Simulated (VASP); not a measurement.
Set up this calculation in VASP 6.6.1, as the native input.

```
Task                   : single point
Functional             : PBEsol
Potentials or basis    : VASP PAW PBE potentials, release 64 (Ge_d)
Cutoff                 : 520 eV
k mesh                 : 12 × 12 × 8
Occupations            : gaussian, width 0.15 eV
Spin                   : no spin polarisation
Dipole correction      : no
Further INCAR settings : ALGO = Normal; EDIFF = 1e-06; NBANDS = 36
```

The structure of Ge lies in POSCAR:

```
Ge
1.0
    3.9969678618      0.0000000000      0.0000000000
   -1.9984839309      3.4614757064      0.0000000000
    0.0000000000      0.0000000000      6.5963651449
Ge
4
Direct
    0.6666666667      0.3333333333      0.0401720604
    0.3333333333      0.6666666667      0.5629118567
    0.6666666667      0.3333333333      0.4370881433
    0.3333333333      0.6666666667      0.9370881433
```

This cell differs from its parent crystal: atom 1 (Ge) moved -0.150 Å along Cartesian [0 0 1].

The input as run:

INCAR

```
PREC = Accurate
ENCUT = 520
EDIFF = 1E-6
ISMEAR = 0
SIGMA = 0.15
LREAL = False
LASPH = True
NELM = 80
ALGO = Normal
ISIF = 2
LWAVE = False
LCHARG = False
GGA = PS
NBANDS = 36
```

KPOINTS

```
Automatic mesh
0
Gamma
  12 12 8
```

Potentials or basis: VASP PAW PBE potentials, release 64 (Ge_d).

The run is started by

```bash
$ cat potpaw_PBE.64/Ge_d/POTCAR > POTCAR
$ mpirun -np 1 vasp_std > vasp.out
```

It gave:

The pressure is 0.3 GPa. The largest force is 1.472 eV/Å and the band gap on the k mesh is zero (bands 28 and 29 overlap by 0.27 eV).

Caveat: the cell differs from its parent crystal (atom 1 (Ge) moved -0.150 Å along Cartesian [0 0 1]); semilocal functionals underestimate gaps, and a narrow one can read as zero; the PAW data sets were made with another functional, which shifts forces and pressure a little.

Run time: 12 min on 1 thread of Intel Xeon 8259CL, with other jobs on the host, peak memory 0.41 GiB.
